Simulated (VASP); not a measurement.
# TlAgS2 (P3m1) in VASP: further runs

Runs on TlAgS2. Level: PBE. Tasks: single point.

All numbers are computed with VASP 6.6.1; they aren't measurements. Logs are shortened: lines on timing, memory, paths and dates and some standing lists are left out, and cuts for length are marked.

**1. The cell of the first run**

It takes space group P3m1 (No. 156, trigonal). The conventional cell has a = 4.193 Å, b = 4.193 Å, c = 6.810 Å, α = 90.00°, β = 90.00°, γ = 120.00°. Ag (site symmetry 3m) has 4 S at 2.49 to 2.63 Å within 3.3 Å. Tl (site symmetry 3m) has 4 S at 2.49 to 2.66 Å within 3.3 Å. Within 3.5 Å of S (site symmetry 3m) lie 1 Ag at 2.63 Å and 3 Tl at 2.66 Å. Within 3.3 Å of S (site symmetry 3m) lie 1 Tl at 2.49 Å and 3 Ag at 2.49 Å.

**2. Single point, PBE**

Input file INCAR:

```
SYSTEM = TlAgS2
ALGO = Normal ; EDIFF = 1E-6
ENCUT = 500 ; GGA = PE
GGA_COMPAT = .FALSE. ; ISIF = 2
ISMEAR = -1 ; LASPH = .TRUE.
LCHARG = .FALSE. ; LREAL = .FALSE.
LWAVE = .FALSE. ; NBANDS = 26
NELM = 120 ; PREC = Accurate
SIGMA = 0.05
```

Input file KPOINTS:

```
k-points
0
G
  6 6 4
  0 0 0
```

Input file POSCAR:

```
TlAgS2
1.0
    4.1932489731      0.0000000000      0.0000000000
   -2.0966244865      3.6314601351      0.0000000000
    0.0000000000      0.0000000000      6.8102866418
Ag Tl S
1 1 2
Direct
    0.3333333333      0.6666666667     -0.0240895350
    0.6666666667      0.3333333333      0.5234695516
    0.3333333333      0.6666666667      0.3614458931
    0.6666666667      0.3333333333      0.8891740903
```

Potentials or basis: VASP PAW PBE potentials, release 64 (Ag, Tl_d, S).

Command:

```
cat potpaw_PBE.64/Ag/POTCAR potpaw_PBE.64/Tl_d/POTCAR potpaw_PBE.64/S/POTCAR > POTCAR
mpirun -np 1 vasp_std > vasp.out
```

OUTCAR:

```text
SYSTEM = TlAgS2
   EDIFF = 1E-6
   ENCUT = 500
   GGA = PE
   ISIF = 2
   ISMEAR = -1
   LASPH = .TRUE.
   LREAL = .FALSE.
   NELM = 120
   PREC = Accurate

 ion  position               nearest neighbor table
   1  0.333  0.667  0.976-   4 2.49   4 2.49   4 2.49   3 2.63
   2  0.667  0.333  0.523-   4 2.49   3 2.66   3 2.66   3 2.66
   3  0.333  0.667  0.361-   1 2.63   2 2.66   2 2.66   2 2.66
   4  0.667  0.333  0.889-   2 2.49   1 2.49   1 2.49   1 2.49

  LATTYP: Found a hexagonal cell.
 ALAT       =     4.1932489731
 C/A-ratio  =     1.6241073892

  Lattice vectors:

 A1 = (   4.1932489731,   0.0000000000,   0.0000000000)
 A2 = (  -2.0966244865,   3.6314601351,   0.0000000000)
 A3 = (   0.0000000000,   0.0000000000,   6.8102866418)

Analysis of symmetry for initial positions (statically):
=====================================================================
 Subroutine PRICEL returns:
 Original cell was already a primitive cell.

 Routine SETGRP: Setting up the symmetry group for a
 hexagonal supercell.

 Subroutine GETGRP returns: Found  6 space group operations
 (whereof  6 operations were pure point group operations)
 out of a pool of 24 trial point group operations.

The static configuration has the point symmetry C_3v.

Analysis of symmetry for dynamics (positions and initial velocities):
=====================================================================
 Subroutine PRICEL returns:
 Original cell was already a primitive cell.

 Routine SETGRP: Setting up the symmetry group for a
 hexagonal supercell.

 Subroutine GETGRP returns: Found  6 space group operations
 (whereof  6 operations were pure point group operations)
 out of a pool of 24 trial point group operations.

The dynamic configuration has the point symmetry C_3v.

 Subroutine INISYM returns: Found  6 space group operations
 (whereof  6 operations are pure point group operations),
 and found     1 'primitive' translations

----------------------------------------------------------------------------------------

                                     Primitive cell

  volume of cell :     103.7044

  direct lattice vectors                    reciprocal lattice vectors
     4.193248973  0.000000000  0.000000000     0.238478566  0.137685664  0.000000000
    -2.096624487  3.631460135  0.000000000     0.000000000  0.275371328  0.000000000
     0.000000000  0.000000000  6.810286642     0.000000000  0.000000000  0.146836698

  length of vectors
     4.193248973  4.193248973  6.810286642     0.275371328  0.275371328  0.146836698

  position of ions in fractional coordinates (direct lattice)
     0.333333333  0.666666667  0.975910465
     0.666666667  0.333333333  0.523469552
     0.333333333  0.666666667  0.361445893
     0.666666667  0.333333333  0.889174090

  ion indices of the primitive-cell ions
   primitive index   ion index
                 1           1
                 2           2
                 3           3
                 4           4

----------------------------------------------------------------------------------------

 KPOINTS: k-points

Automatic generation of k-mesh.
 Grid dimensions read from file:
 generate k-points for:    6    6    4

 Generating k-lattice:

  Cartesian coordinates                     Fractional coordinates (reciprocal lattice)
     0.039746428  0.022947611  0.000000000     0.166666667  0.000000000  0.000000000
     0.000000000  0.045895221  0.000000000     0.000000000  0.166666667  0.000000000
     0.000000000  0.000000000  0.036709174     0.000000000  0.000000000  0.250000000

  Length of vectors
     0.045895221  0.045895221  0.036709174

  Shift w.r.t. Gamma in fractional coordinates (k-lattice)
     0.000000000  0.000000000  0.000000000

 Subroutine IBZKPT returns following result:
 ===========================================

 Found     24 irreducible k-points:

 Following reciprocal coordinates:
            Coordinates               Weight
  0.000000  0.000000  0.000000      1.000000
  0.166667  0.000000  0.000000      6.000000
  0.333333  0.000000  0.000000      6.000000
  0.500000 -0.000000  0.000000      3.000000
  0.166667  0.166667  0.000000      6.000000
  0.333333  0.166667  0.000000     12.000000
[... 16 lines left out ...]
  0.333333  0.166667  0.500000     12.000000
  0.333333  0.333333  0.500000      2.000000
   k-points           NKPTS =     24   k-points in BZ     NKDIM =     24   number of bands    NBANDS=     26
   number of dos      NEDOS =    301   number of ions     NIONS =      4
   total plane-waves  NPLWV =  51200
   dimension x,y,z NGX =    32 NGY =   32 NGZ =   50
   dimension x,y,z NGXF=    64 NGYF=   64 NGZF=  100
   ions per type =               1   1   2
   NGX,Y,Z   is equivalent  to a cutoff of  12.69, 12.69, 12.21 a.u.
   NGXF,Y,Z  is equivalent  to a cutoff of  25.37, 25.37, 24.41 a.u.
 SYSTEM =  TlAgS2
   PREC   = accura    normal or accurate (medium, high low for compatibility)
   ISTART =      0    job   : 0-new  1-cont  2-samecut
   ICHARG =      2    charge: 1-file 2-atom 10-const
   ISPIN  =      1    spin polarized calculation?
   LNONCOLLINEAR =      F non collinear calculations
   LSORBIT =      F    spin-orbit coupling
   LASPH  =      T    aspherical Exc in radial PAW
   ENCUT  =  500.0 eV  36.75 Ry    6.06 a.u.   7.65  7.65 12.42*2*pi/ulx,y,z
   NELM   =    120;   NELMIN=  2; NELMDL= -5     # of ELM steps
   EDIFF  = 0.1E-05   stopping-criterion for ELM
   LREAL  =      F    real-space projection
   EDIFFG = 0.1E-04   stopping-criterion for IOM
   NSW    =      0    number of steps for IOM
   IBRION =     -1    ionic relax: 0-MD 1-quasi-New 2-CG
   NFREE  =      0    steps in history (QN), initial steepest desc. (CG)
   ISIF   =      2    stress and relaxation
   ISYM   =      2    0-nonsym 1-usesym 2-fastsym
   POTIM  = 0.5000    time-step for ionic-motion
   TEBEG  =    0.0;   TEEND  =   0.0 temperature during run
   PSTRESS=    0.0 pullay stress
   NELECT =      36.0000    total number of electrons
   NUPDOWN=      -1.0000    fix difference up-down
   EMIN   =  10.00;   EMAX   =-10.00  energy-range for DOS
   EFERMI =   0.00;   METHOD = LEGACY
   ISMEAR =    -1;   SIGMA  =   0.05  broadening in eV -4-tet -1-fermi 0-gaus
   EFERMI_NEDOS =   21; number of points for ismear=-14 and -15
   IALGO  =     38    algorithm
   IMIX   =      4    mixing-type and parameters
     AMIX     =   0.40;   BMIX     =  1.00
     AMIX_MAG =   1.60;   BMIX_MAG =  1.00
  volume/ion in A,a.u.               =      25.93       174.96
  Fermi-wavevector in a.u.,A,eV,Ry     =   1.150562  2.174246 18.011285  1.323792
  Thomas-Fermi vector in A             =   2.287225
   LORBIT       =      0    0 simple, 1 ext, 2 COOP (PROOUT), +10 PAW based schemes
   GGA     = PE    functional components
   LHFCALC =     F    Hartree Fock is set to
   AEXX    =    0.0000 exact exchange contribution
   IVDW    =     0    specifies the selected vdW correction
   LEPSILON=     F    determine dielectric tensor
   LRPA    =     F    only Hartree local field effects (RPA)
 non-spin polarized calculation
  energy-cutoff  :      500.00
  volume of cell :      103.70
 maximum number of plane-waves:      2653
 NGX is ok and might be reduce to    32
   NGX = 15   NGY = 15   NGZ = 25

 number of electron      36.0000002 magnetization

 Free energy of the ion-electron system (eV)
  ---------------------------------------------------
  ext. energy  EPLUGINS =         0.00000000
  ---------------------------------------------------
  free energy    TOTEN  =       -13.55460907 eV

  energy without entropy =      -13.54794883  energy(sigma->0) =      -13.55127895

 E-fermi :   4.1958     XC(G=0):  -9.0954

 val. band max:        4.1002203501   @ k =   0.1667   0.0000   0.0000
 cond. band min:       4.2489045316   @ k =   0.0000   0.0000   0.5000
 fundamental gap:      0.1486841815
 Fermi energy:         4.1957720172

 k-point     1 :       0.0000    0.0000    0.0000
  band No.  band energies     occupation
      1      -9.5180      2.00000
      2      -9.0721      2.00000
      3      -7.6770      2.00000
      4      -7.6770      2.00000
      5      -7.4800      2.00000
      6      -7.4800      2.00000
[... 18 lines left out ...]
     25      11.4453      0.00000
     26      11.4453      0.00000

 k-point     2 :       0.1667    0.0000    0.0000
  band No.  band energies     occupation
      1      -9.4643      2.00000
      2      -9.0401      2.00000
      3      -7.6510      2.00000
      4      -7.5870      2.00000
      5      -7.4861      2.00000
      6      -7.4759      2.00000
[... 18 lines left out ...]
     25      11.1633      0.00000
     26      11.9789      0.00000

 k-point     3 :       0.3333    0.0000    0.0000
  band No.  band energies     occupation
      1      -9.3832      2.00000
      2      -8.9663      2.00000
      3      -7.6113      2.00000
      4      -7.5397      2.00000
      5      -7.4534      2.00000
      6      -7.2823      2.00000
[... 18 lines left out ...]
     25      11.6070      0.00000
     26      11.9118      0.00000

 k-point     4 :       0.5000   -0.0000    0.0000
  band No.  band energies     occupation
      1      -9.3564      2.00000
      2      -8.9238      2.00000
      3      -7.5994      2.00000
      4      -7.5511      2.00000
      5      -7.4331      2.00000
      6      -7.0967      2.00000
[... 18 lines left out ...]
     25      11.7713      0.00000
     26      12.8207      0.00000

 k-point     5 :       0.1667    0.1667    0.0000
  band No.  band energies     occupation
      1      -9.3992      2.00000
      2      -8.9863      2.00000
      3      -7.6265      2.00000
      4      -7.5201      2.00000
      5      -7.4796      2.00000
      6      -7.3559      2.00000
[... 18 lines left out ...]
     25      10.7865      0.00000
     26      11.9296      0.00000

 k-point     6 :       0.3333    0.1667    0.0000
  band No.  band energies     occupation
      1      -9.3534      2.00000
      2      -8.9247      2.00000
      3      -7.6129      2.00000
      4      -7.5266      2.00000
      5      -7.4568      2.00000
      6      -7.1213      2.00000
[... 427 lines left out ...]
 k-point    21 :       0.5000   -0.0000    0.5000
  band No.  band energies     occupation
      1      -9.3500      2.00000
      2      -8.8975      2.00000
      3      -7.5995      2.00000
      4      -7.5531      2.00000
      5      -7.4331      2.00000
      6      -7.1211      2.00000
[... 18 lines left out ...]
     25      11.1544      0.00000
     26      12.7292      0.00000

 k-point    22 :       0.1667    0.1667    0.5000
  band No.  band energies     occupation
      1      -9.3755      2.00000
      2      -8.9672      2.00000
      3      -7.6267      2.00000
      4      -7.5205      2.00000
      5      -7.4789      2.00000
      6      -7.3351      2.00000
[... 18 lines left out ...]
     25      10.5607      0.00000
     26      11.7050      0.00000

 k-point    23 :       0.3333    0.1667    0.5000
  band No.  band energies     occupation
      1      -9.3472      2.00000
      2      -8.8979      2.00000
      3      -7.6131      2.00000
      4      -7.5282      2.00000
      5      -7.4568      2.00000
      6      -7.1373      2.00000
[... 18 lines left out ...]
     25      11.0881      0.00000
     26      12.1680      0.00000

 k-point    24 :       0.3333    0.3333    0.5000
  band No.  band energies     occupation
      1      -9.3376      2.00000
      2      -8.8756      2.00000
      3      -7.6206      2.00000
      4      -7.4943      2.00000
      5      -7.4815      2.00000
      6      -7.1035      2.00000
[... 18 lines left out ...]
     25      12.0163      0.00000
     26      12.1935      0.00000

------------------------ aborting loop because EDIFF is reached ----------------------------------------

  FORCE on cell =-STRESS in cart. coord.  units (eV):
  Direction    XX          YY          ZZ          XY          YZ          ZX
  --------------------------------------------------------------------------------------
  -------------------------------------------------------------------------------------
  Total        0.8760177      0.8760177      1.0917744      0.0000000     -0.0000000      0.0000000
  in kB       13.5339988     13.5339988     16.8673231      0.0000000     -0.0000000      0.0000000
  external PRESSURE =      14.6451069 kB  Pullay stress =       0.0000000 kB

 VOLUME and BASIS-vectors are now :
 -----------------------------------------------------------------------------
  energy-cutoff  :      500.00
  volume of cell :      103.70
      direct lattice vectors                 reciprocal lattice vectors
     4.193248973  0.000000000  0.000000000     0.238478566  0.137685664  0.000000000
    -2.096624487  3.631460135  0.000000000     0.000000000  0.275371328  0.000000000
     0.000000000  0.000000000  6.810286642     0.000000000  0.000000000  0.146836698

 POSITION                                       TOTAL-FORCE (eV/Angst)
 -----------------------------------------------------------------------------------
     -0.00000      2.42097      6.64623         0.000000     -0.000000      0.008248
      2.09662      1.21049      3.56498         0.000000      0.000000     -0.073461
     -0.00000      2.42097      2.46155        -0.000000     -0.000000     -0.115239
      2.09662      1.21049      6.05553        -0.000000     -0.000000      0.180452
 -----------------------------------------------------------------------------------
    total drift:                               -0.000000      0.000000      0.001194

  FREE ENERGIE OF THE ION-ELECTRON SYSTEM (eV)
  ---------------------------------------------------
  free  energy   TOTEN  =       -13.5546090731 eV

  energy  without entropy=      -13.5479488253  energy(sigma->0) =      -13.55127895
```

Run time: 88 s. Hardware: 1 thread of Intel Xeon 8481C, shared host; peak memory 0.25 GiB.

Results:

```yaml
Free_energy: -13.5546 eV
Pressure: 1.5 GPa
Largest_force: 0.180 eV/Å
Band_gap_on_the_k_mesh: zero (bands 18 and 19 overlap by 0.31 eV)
```

Forces in eV/Å, atoms in the order of the input:
```
Ag   0.000  0.000  0.008
Tl   0.000  0.000 -0.073
S    0.000  0.000 -0.115
S    0.000  0.000  0.180
```

Levels at points of the mesh, in eV from the Fermi level:
| k point | band 14 | band 15 | band 16 | band 17 | band 18 | band 19 | band 20 | band 21 | band 22 | band 23 |
| --- | --- | --- | --- | --- | --- | --- | --- | --- | --- | --- |
| (0.00, 0.00, 0.00) | -2.18 | -2.18 | -1.48 | -0.76 | 0.21 | 0.21 | 2.10 | 4.51 | 4.51 | 5.26 |
| (0.50, 0.00, 0.00) | -3.21 | -3.02 | -3.01 | -1.77 | -1.03 | 0.54 | 3.20 | 4.06 | 5.20 | 5.75 |
| (0.00, 0.00, 0.50) | -2.80 | -2.09 | -2.09 | 0.05 | 0.10 | 0.10 | 2.65 | 4.21 | 4.53 | 4.53 |
| (0.50, 0.00, 0.50) | -3.36 | -2.74 | -2.43 | -1.55 | -1.26 | 0.62 | 2.22 | 4.40 | 4.95 | 5.59 |

Caveat: spin-orbit coupling is left out, which moves the levels of the heavy elements.

**3. Single point, PBE**

Input file INCAR:

```
  PREC = Accurate
  ENCUT = 500
  EDIFF = 1E-6
  ISMEAR = 0
  SIGMA = 0.01
  LREAL = F
  LASPH = T
  NELM = 120
  ALGO = Normal
  ISIF = 2
  LWAVE = F
  LCHARG = T
  GGA = PE
  LELF = T
  LVHAR = T
  NBANDS = 26
  GGA_COMPAT = F
```

Input file KPOINTS:

```
regular mesh
0
Gamma
  6 6 4
```

POSCAR is that of step 2.

Potentials or basis: VASP PAW PBE potentials, release 64 (Ag, Tl_d, S).

Command:

```
cat potpaw_PBE.64/Ag/POTCAR potpaw_PBE.64/Tl_d/POTCAR potpaw_PBE.64/S/POTCAR > POTCAR
mpirun -np 1 vasp_std > vasp.out
```

Run time: 56 s. Hardware: 1 thread of Intel Xeon 8481C, shared host; peak memory 0.25 GiB.

The run converged. Its results:

```yaml
Free_energy: -13.5514 eV
Pressure: 1.5 GPa
Largest_force: 0.188 eV/Å
Band_gap_on_the_k_mesh: zero (bands 18 and 19 overlap by 0.31 eV)
```

Forces on the atoms (eV/Å):
```
Ag   0.000  0.000  0.007
Tl   0.000  0.000 -0.074
S    0.000  0.000 -0.121
S    0.000  0.000  0.188
```

Stress tensor (GPa, compression positive):
```
1.34 0.00 0.00
0.00 1.34 0.00
0.00 0.00 1.70
```

Levels at points of the mesh, in eV from the Fermi level:
```csv
k point,band 14,band 15,band 16,band 17,band 18,band 19,band 20,band 21,band 22,band 23
"(0.00, 0.00, 0.00)",-2.09,-2.09,-1.39,-0.67,0.30,0.30,2.19,4.60,4.60,5.35
"(0.50, 0.00, 0.00)",-3.12,-2.93,-2.92,-1.68,-0.94,0.63,3.29,4.15,5.29,5.84
"(0.00, 0.00, 0.50)",-2.71,-2.00,-2.00,0.14,0.19,0.19,2.74,4.30,4.62,4.62
"(0.50, 0.00, 0.50)",-3.28,-2.65,-2.34,-1.46,-1.17,0.71,2.31,4.49,5.04,5.68
```

Caveat: spin-orbit coupling is left out, which moves the levels of the heavy elements.

**4. Single point, PBE**

Input file INCAR:

```
PREC = Accurate
ENCUT = 500
EDIFF = 1E-6
ISMEAR = -1
SIGMA = 0.02
LREAL = False
LASPH = True
NELM = 120
ALGO = Normal
ISIF = 2
LWAVE = False
LCHARG = True
GGA = PE
LELF = True
LVHAR = True
NBANDS = 26
GGA_COMPAT = False
```

KPOINTS is that of step 3.

POSCAR is that of step 3.

Command:

```
cat potpaw_PBE.64/Ag/POTCAR potpaw_PBE.64/Tl_d/POTCAR potpaw_PBE.64/S/POTCAR > POTCAR
mpirun -np 1 vasp_std > vasp.out
```

It took 63 s on 1 thread of AMD EPYC (Zen 3), shared host; peak memory 0.22 GiB.

The run converged. Its results:

```
Free energy            : -13.5522 eV
Pressure               : 1.5 GPa
Largest force          : 0.182 eV/Å
Band gap on the k mesh : zero (bands 18 and 19 overlap by 0.31 eV)
```

Forces on the atoms (eV/Å):
```
Ag   0.000  0.000  0.007
Tl   0.000  0.000 -0.066
S    0.000  0.000 -0.124
S    0.000  0.000  0.182
```

Stress tensor (GPa, compression positive):
```
1.35 0.00 0.00
0.00 1.35 0.00
0.00 0.00 1.68
```

Levels at points of the mesh, in eV from the Fermi level:
| k point | band 15 | band 16 | band 17 | band 18 | band 19 | band 20 | band 21 | band 22 |
| --- | --- | --- | --- | --- | --- | --- | --- | --- |
| (0.00, 0.00, 0.00) | -2.14 | -1.43 | -0.71 | 0.27 | 0.27 | 2.15 | 4.56 | 4.56 |
| (0.50, 0.00, 0.00) | -2.97 | -2.96 | -1.71 | -0.98 | 0.59 | 3.25 | 4.12 | 5.25 |
| (0.00, 0.00, 0.50) | -2.04 | -2.04 | 0.10 | 0.16 | 0.16 | 2.70 | 4.26 | 4.58 |
| (0.50, 0.00, 0.50) | -2.69 | -2.37 | -1.50 | -1.21 | 0.67 | 2.27 | 4.45 | 5.00 |

Caveat: spin-orbit coupling is left out, which moves the levels of the heavy elements.

**5. Single point, PBE**

Input file INCAR:

```
PREC = Accurate
ENCUT = 500
EDIFF = 1E-6
ISMEAR = 1
SIGMA = 0.2
LREAL = F
LASPH = T
NELM = 120
ALGO = Normal
ISIF = 2
LWAVE = F
LCHARG = F
GGA = PE
NBANDS = 26
GGA_COMPAT = F
```

KPOINTS is that of step 4.

POSCAR is that of step 4.

Command:

```
cat potpaw_PBE.64/Ag/POTCAR potpaw_PBE.64/Tl_d/POTCAR potpaw_PBE.64/S/POTCAR > POTCAR
mpirun -np 1 vasp_std > vasp.out
```

Run time: 62 s. Hardware: 1 thread of Intel Xeon (Emerald Rapids), shared host; peak memory 0.25 GiB.

It converged, with:

- Free energy: -13.5495 eV
- Pressure: 1.4 GPa
- Largest force: 0.172 eV/Å
- Band gap on the k mesh: zero (bands 18 and 19 overlap by 0.31 eV)

Forces on the atoms (eV/Å):
```
Ag   0.000  0.000  0.009
Tl   0.000  0.000 -0.061
S    0.000  0.000 -0.119
S    0.000  0.000  0.172
```

Stress tensor (GPa, compression positive):
```
1.35 0.00 0.00
0.00 1.35 0.00
0.00 0.00 1.64
```

Levels at points of the mesh, in eV from the Fermi level:
```csv
k point,band 16,band 17,band 18,band 19,band 20,band 21
"(0.00, 0.00, 0.00)",-1.49,-0.76,0.21,0.21,2.10,4.50
"(0.50, 0.00, 0.00)",-3.01,-1.77,-1.03,0.53,3.19,4.06
"(0.00, 0.00, 0.50)",-2.10,0.05,0.10,0.10,2.64,4.20
"(0.50, 0.00, 0.50)",-2.43,-1.55,-1.26,0.61,2.21,4.40
```

Caveat: spin-orbit coupling is left out, which moves the levels of the heavy elements.

**6. Overview**

| smearing | gap on the mesh (eV) | pressure (GPa) | largest force (eV/Å) |
| --- | --- | --- | --- |
| fermi-dirac 0.05 eV | none | 1.5 | 0.18 |
| gaussian 0.01 eV | none | 1.5 | 0.19 |
| fermi-dirac 0.02 eV | none | 1.5 | 0.18 |
| methfessel-paxton 0.2 eV | none | 1.4 | 0.17 |

Alike in all rows: task single point; level PBE; potentials or basis VASP PAW PBE potentials, release 64 (Ag, Tl_d, S); no spin polarisation; cell as given; k mesh 6 × 6 × 4; cutoff (eV) 500.

Caveats: spin-orbit coupling is left out, which moves the levels of the heavy elements.

Total energies depend on the potentials used, so only differences within one code and one set of settings carry meaning.

The gap in the log of VASP goes by the Fermi energy; the results here count the filled bands.